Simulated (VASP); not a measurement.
# As in VASP: single point with PBE

Aim: the single point of As with PBE.

All numbers are computed with VASP 6.6.1; they aren't measurements. Logs are shortened: lines on timing, memory, paths and dates and some standing lists are left out, and cuts for length are marked.

## (1) The cell of the first run

The cell holds a slab with vacuum, 2 atoms: a = 3.628 Å, b = 3.628 Å, c = 22.880 Å, α = 90.00°, β = 90.00°, γ = 120.00°.

## (2) Single point, PBE

The input, INCAR:

```
SYSTEM = As
ALGO = Normal ; DIPOL = 0.5 0.5 0.652
EDIFF = 1E-6 ; ENCUT = 400
GGA = PE ; GGA_COMPAT = .False.
IDIPOL = 3 ; ISIF = 2
ISMEAR = 0 ; LASPH = .True.
LCHARG = .False. ; LDIPOL = .True.
LREAL = .False. ; LWAVE = .False.
NBANDS = 12 ; NELM = 120
NELMDL = -8 ; PREC = Accurate
SIGMA = 0.04
```

The input, KPOINTS:

```
k-points
0
Gamma
  12 12 1
  0 0 0
```

The input, POSCAR:

```
As
1.0
    3.6284043587      0.0000000000      0.0000000000
   -1.8142021794      3.1422903499      0.0000000000
    0.0000000000      0.0000000000     22.8800000000
As
2
Direct
    0.3333333333      0.6666666667      0.6215066368
    0.0000000000      0.0000000000      0.6820370234
```

Potentials or basis: VASP PAW PBE potentials, release 64 (As).

The run is started by

```sh
> cat potpaw_PBE.64/As/POTCAR > POTCAR
> mpirun -np 1 vasp_std > vasp.out
```

OUTCAR:

```text
SYSTEM = As
   EDIFF = 1E-6
   ENCUT = 400
   GGA = PE
   ISIF = 2
   ISMEAR = 0
   LASPH = .True.
   LREAL = .False.
   NELM = 120
   NELMDL = -8
   PREC = Accurate

 ion  position               nearest neighbor table
   1  0.333  0.667  0.622-   2 2.51   2 2.51   2 2.51
   2  0.000  0.000  0.682-   1 2.51   1 2.51   1 2.51

  LATTYP: Found a hexagonal cell.
 ALAT       =     3.6284043587
 C/A-ratio  =     6.3058021483

  Lattice vectors:

 A1 = (   3.6284043587,   0.0000000000,   0.0000000000)
 A2 = (  -1.8142021794,   3.1422903499,   0.0000000000)
 A3 = (   0.0000000000,   0.0000000000,  22.8800000000)

Analysis of symmetry for initial positions (statically):
=====================================================================
 Subroutine PRICEL returns:
 Original cell was already a primitive cell.

 Routine SETGRP: Setting up the symmetry group for a
 hexagonal supercell.

 Subroutine GETGRP returns: Found 12 space group operations
 (whereof  6 operations were pure point group operations)
 out of a pool of 24 trial point group operations.

The static configuration has the point symmetry C_3v.
 The point group associated with its full space group is D_3d.

Analysis of symmetry for dynamics (positions and initial velocities):
=====================================================================
 Subroutine PRICEL returns:
 Original cell was already a primitive cell.

 Routine SETGRP: Setting up the symmetry group for a
 hexagonal supercell.

 Subroutine GETGRP returns: Found 12 space group operations
 (whereof  6 operations were pure point group operations)
 out of a pool of 24 trial point group operations.

The dynamic configuration has the point symmetry C_3v.
 The point group associated with its full space group is D_3d.

 Subroutine INISYM returns: Found 12 space group operations
 (whereof  6 operations are pure point group operations),
 and found     1 'primitive' translations

----------------------------------------------------------------------------------------

                                     Primitive cell

  volume of cell :     260.8663

  direct lattice vectors                    reciprocal lattice vectors
     3.628404359  0.000000000  0.000000000     0.275603241  0.159119605  0.000000000
    -1.814202179  3.142290350  0.000000000     0.000000000  0.318239210  0.000000000
     0.000000000  0.000000000 22.880000000     0.000000000  0.000000000  0.043706294

  length of vectors
     3.628404359  3.628404359 22.880000000     0.318239210  0.318239210  0.043706294

  position of ions in fractional coordinates (direct lattice)
     0.333333333  0.666666667  0.621506637
     0.000000000  0.000000000  0.682037023

  ion indices of the primitive-cell ions
   primitive index   ion index
                 1           1
                 2           2

----------------------------------------------------------------------------------------

 KPOINTS: k-points

Automatic generation of k-mesh.
 Grid dimensions read from file:
 generate k-points for:   12   12    1

 Generating k-lattice:

  Cartesian coordinates                     Fractional coordinates (reciprocal lattice)
     0.022966937  0.013259967  0.000000000     0.083333333  0.000000000  0.000000000
     0.000000000  0.026519934  0.000000000     0.000000000  0.083333333  0.000000000
     0.000000000  0.000000000  0.043706294     0.000000000  0.000000000  1.000000000

  Length of vectors
     0.026519934  0.026519934  0.043706294

  Shift w.r.t. Gamma in fractional coordinates (k-lattice)
     0.000000000  0.000000000  0.000000000

 Subroutine IBZKPT returns following result:
 ===========================================

 Found     19 irreducible k-points:

 Following reciprocal coordinates:
            Coordinates               Weight
  0.000000  0.000000  0.000000      1.000000
  0.083333 -0.000000  0.000000      6.000000
  0.166667 -0.000000  0.000000      6.000000
  0.250000 -0.000000  0.000000      6.000000
  0.333333 -0.000000  0.000000      6.000000
  0.416667  0.000000  0.000000      6.000000
[... 11 lines left out ...]
  0.333333  0.250000  0.000000     12.000000
  0.333333  0.333333  0.000000      2.000000
   k-points           NKPTS =     19   k-points in BZ     NKDIM =     19   number of bands    NBANDS=     12
   number of dos      NEDOS =    301   number of ions     NIONS =      2
   total plane-waves  NPLWV =  86400
   dimension x,y,z NGX =    24 NGY =   24 NGZ =  150
   dimension x,y,z NGXF=    48 NGYF=   48 NGZF=  300
   ions per type =               2
   NGX,Y,Z   is equivalent  to a cutoff of  11.00, 11.00, 10.90 a.u.
   NGXF,Y,Z  is equivalent  to a cutoff of  21.99, 21.99, 21.80 a.u.
 SYSTEM =  As
   PREC   = accura    normal or accurate (medium, high low for compatibility)
   ISTART =      0    job   : 0-new  1-cont  2-samecut
   ICHARG =      2    charge: 1-file 2-atom 10-const
   ISPIN  =      1    spin polarized calculation?
   LNONCOLLINEAR =      F non collinear calculations
   LSORBIT =      F    spin-orbit coupling
   LASPH  =      T    aspherical Exc in radial PAW
   ENCUT  =  400.0 eV  29.40 Ry    5.42 a.u.   5.92  5.92 37.31*2*pi/ulx,y,z
   NELM   =    120;   NELMIN=  2; NELMDL= -8     # of ELM steps
   EDIFF  = 0.1E-05   stopping-criterion for ELM
   LREAL  =      F    real-space projection
   EDIFFG = 0.1E-04   stopping-criterion for IOM
   NSW    =      0    number of steps for IOM
   IBRION =     -1    ionic relax: 0-MD 1-quasi-New 2-CG
   NFREE  =      0    steps in history (QN), initial steepest desc. (CG)
   ISIF   =      2    stress and relaxation
   ISYM   =      2    0-nonsym 1-usesym 2-fastsym
   POTIM  = 0.5000    time-step for ionic-motion
   TEBEG  =    0.0;   TEEND  =   0.0 temperature during run
   PSTRESS=    0.0 pullay stress
   NELECT =      10.0000    total number of electrons
   NUPDOWN=      -1.0000    fix difference up-down
   EMIN   =  10.00;   EMAX   =-10.00  energy-range for DOS
   EFERMI =   0.00;   METHOD = LEGACY
   ISMEAR =     0;   SIGMA  =   0.04  broadening in eV -4-tet -1-fermi 0-gaus
   EFERMI_NEDOS =   21; number of points for ismear=-14 and -15
   IALGO  =     38    algorithm
   IMIX   =      4    mixing-type and parameters
     AMIX     =   0.40;   BMIX     =  1.00
     AMIX_MAG =   1.60;   BMIX_MAG =  1.00
  volume/ion in A,a.u.               =     130.43       880.21
  Fermi-wavevector in a.u.,A,eV,Ry     =   0.551995  1.043120  4.145681  0.304699
  Thomas-Fermi vector in A             =   1.584242
   LORBIT       =      0    0 simple, 1 ext, 2 COOP (PROOUT), +10 PAW based schemes
   GGA     = PE    functional components
   LHFCALC =     F    Hartree Fock is set to
   AEXX    =    0.0000 exact exchange contribution
   IVDW    =     0    specifies the selected vdW correction
   LEPSILON=     F    determine dielectric tensor
   LRPA    =     F    only Hartree local field effects (RPA)
 non-spin polarized calculation
 Gauss-broadening in eV      SIGMA  =   0.04
  energy-cutoff  :      400.00
  volume of cell :      260.87
 maximum number of plane-waves:      4773
 NGX is ok and might be reduce to    24

 number of electron      10.0000000 magnetization

 dipolmoment           0.000000      0.000000     -0.000000 electrons x Angstroem

 number of electron       9.9999997 magnetization

 dipolmoment           0.000000      0.000000      0.000002 electrons x Angstroem

 Free energy of the ion-electron system (eV)
  ---------------------------------------------------
  ext. energy  EPLUGINS =         0.00000000
  ---------------------------------------------------
  free energy    TOTEN  =        -9.33178171 eV

  energy without entropy =       -9.33178171  energy(sigma->0) =       -9.33178171

 E-fermi :  -3.6291     XC(G=0):  -2.2773

 val. band max:       -3.8397365545   @ k =   0.0000   0.0000   0.0000
 cond. band min:      -2.1436739668   @ k =   0.3333  -0.0000   0.0000
 fundamental gap:      1.6960625877
 Fermi energy:        -3.6290567802

 k-point     1 :       0.0000    0.0000    0.0000
  band No.  band energies     occupation
      1     -17.1614      2.00000
      2     -10.8720      2.00000
      3      -4.2282      2.00000
      4      -3.8397      2.00000
      5      -3.8397      2.00000
      6      -1.9517      0.00000
      7      -0.3271      0.00000
      8      -0.3271      0.00000
      9       1.1144      0.00000
     10       1.3404      0.00000
     11       1.9145      0.00000
     12       2.3376      0.00000

 k-point     2 :       0.0833   -0.0000    0.0000
  band No.  band energies     occupation
      1     -17.0710      2.00000
      2     -10.8654      2.00000
      3      -4.7135      2.00000
      4      -4.1872      2.00000
      5      -4.0397      2.00000
      6      -1.3143      0.00000
      7      -0.4430      0.00000
      8      -0.1188      0.00000
      9       1.2386      0.00000
     10       1.4494      0.00000
     11       2.0198      0.00000
     12       2.4459      0.00000

 k-point     3 :       0.1667   -0.0000    0.0000
  band No.  band energies     occupation
      1     -16.8024      2.00000
      2     -10.8941      2.00000
      3      -5.9883      2.00000
      4      -4.4851      2.00000
      5      -4.1035      2.00000
      6      -1.5558      0.00000
      7       0.2209      0.00000
      8       0.2976      0.00000
      9       1.5588      0.00000
     10       1.7768      0.00000
     11       2.3247      0.00000
     12       2.7560      0.00000

 k-point     4 :       0.2500   -0.0000    0.0000
  band No.  band energies     occupation
      1     -16.3657      2.00000
      2     -11.1132      2.00000
      3      -6.9393      2.00000
      4      -4.9580      2.00000
      5      -4.1331      2.00000
      6      -2.0473      0.00000
      7       0.5013      0.00000
      8       0.6124      0.00000
      9       1.9334      0.00000
     10       2.2932      0.00000
     11       2.8288      0.00000
     12       3.2284      0.00000

 k-point     5 :       0.3333   -0.0000    0.0000
  band No.  band energies     occupation
      1     -15.7872      2.00000
      2     -11.6752      2.00000
      3      -7.3160      2.00000
      4      -5.3428      2.00000
      5      -4.4822      2.00000
      6      -2.1437      0.00000
      7       0.0778      0.00000
      8       0.7327      0.00000
      9       2.5970      0.00000
     10       2.7656      0.00000
     11       3.4130      0.00000
     12       3.9348      0.00000
[... 153 lines left out ...]
      1     -14.5045      2.00000
      2     -12.9981      2.00000
      3      -7.4828      2.00000
      4      -6.1836      2.00000
      5      -5.2808      2.00000
      6      -1.0420      0.00000
      7      -0.1712      0.00000
      8       0.4365      0.00000
      9       3.0490      0.00000
     10       4.9167      0.00000
     11       5.0152      0.00000
     12       5.2296      0.00000

 k-point    17 :       0.2500    0.2500    0.0000
  band No.  band energies     occupation
      1     -14.9268      2.00000
      2     -12.4700      2.00000
      3      -7.4601      2.00000
      4      -6.6322      2.00000
      5      -4.7906      2.00000
      6      -1.0890      0.00000
      7      -0.2378      0.00000
      8       1.0575      0.00000
      9       3.6382      0.00000
     10       3.7682      0.00000
     11       4.3256      0.00000
     12       4.6466      0.00000

 k-point    18 :       0.3333    0.2500    0.0000
  band No.  band energies     occupation
      1     -14.3059      2.00000
      2     -13.1045      2.00000
      3      -7.8553      2.00000
      4      -6.1676      2.00000
      5      -5.2712      2.00000
      6      -1.4525      0.00000
      7       0.3462      0.00000
      8       0.8738      0.00000
      9       3.9204      0.00000
     10       4.5682      0.00000
     11       4.7743      0.00000
     12       5.1986      0.00000

 k-point    19 :       0.3333    0.3333    0.0000
  band No.  band energies     occupation
      1     -13.6916      2.00000
      2     -13.6916      2.00000
      3      -8.0788      2.00000
      4      -5.7023      2.00000
      5      -5.7023      2.00000
      6      -1.6877      0.00000
      7       0.8089      0.00000
      8       0.8089      0.00000
      9       4.3031      0.00000
     10       5.0424      0.00000
     11       5.0424      0.00000
     12       5.8438      0.00000

------------------------ aborting loop because EDIFF is reached ----------------------------------------

 vacuum level on the upper side and lower side of the slab       (xc-potential included)        -0.007        -0.007

  FORCE on cell =-STRESS in cart. coord.  units (eV):
  Direction    XX          YY          ZZ          XY          YZ          ZX
  --------------------------------------------------------------------------------------
  -------------------------------------------------------------------------------------
  Total       -0.2059080     -0.2059080      0.1068218      0.0000000     -0.0000000     -0.0000000
  in kB       -1.2646369     -1.2646369      0.6560736      0.0000000     -0.0000000     -0.0000000
  external PRESSURE =      -0.6244001 kB  Pullay stress =       0.0000000 kB

 VOLUME and BASIS-vectors are now :
 -----------------------------------------------------------------------------
  energy-cutoff  :      400.00
  volume of cell :      260.87
      direct lattice vectors                 reciprocal lattice vectors
     3.628404359  0.000000000  0.000000000     0.275603241  0.159119605  0.000000000
    -1.814202179  3.142290350  0.000000000     0.000000000  0.318239210  0.000000000
     0.000000000  0.000000000 22.880000000     0.000000000  0.000000000  0.043706294

 POSITION                                       TOTAL-FORCE (eV/Angst)
 -----------------------------------------------------------------------------------
     -0.00000      2.09486     14.22007        -0.000000      0.000000     -0.082209
      0.00000      0.00000     15.60501         0.000000     -0.000000      0.082209
 -----------------------------------------------------------------------------------
    total drift:                                0.000000     -0.000000      0.000012

  FREE ENERGIE OF THE ION-ELECTRON SYSTEM (eV)
  ---------------------------------------------------
  free  energy   TOTEN  =        -9.3317817090 eV

  energy  without entropy=       -9.3317817090  energy(sigma->0) =       -9.33178171

 vacuum level on the upper side and lower side of the slab         1.618         1.617
```

Wall time 46 s (1 thread of Intel Xeon 8481C, shared host); peak memory 0.27 GiB.

What came out:

```
Free energy            : -9.3318 eV
Largest force          : 0.082 eV/Å
Band gap on the k mesh : 1.70 eV (least direct gap 1.89 eV)
```

Forces in eV/Å, atoms in the order of the input:
```
As   0.000  0.000 -0.082
As   0.000  0.000  0.082
```

Levels at points of the mesh, in eV from the valence-band top:
| k point | band 3 | band 4 | band 5 | band 6 | band 7 | band 8 |
| --- | --- | --- | --- | --- | --- | --- |
| (0.00, 0.00, 0.00) | -0.39 | 0.00 | 0.00 | 1.89 | 3.51 | 3.51 |
| (0.50, 0.00, 0.00) | -3.27 | -1.83 | -1.43 | 2.01 | 3.28 | 4.58 |
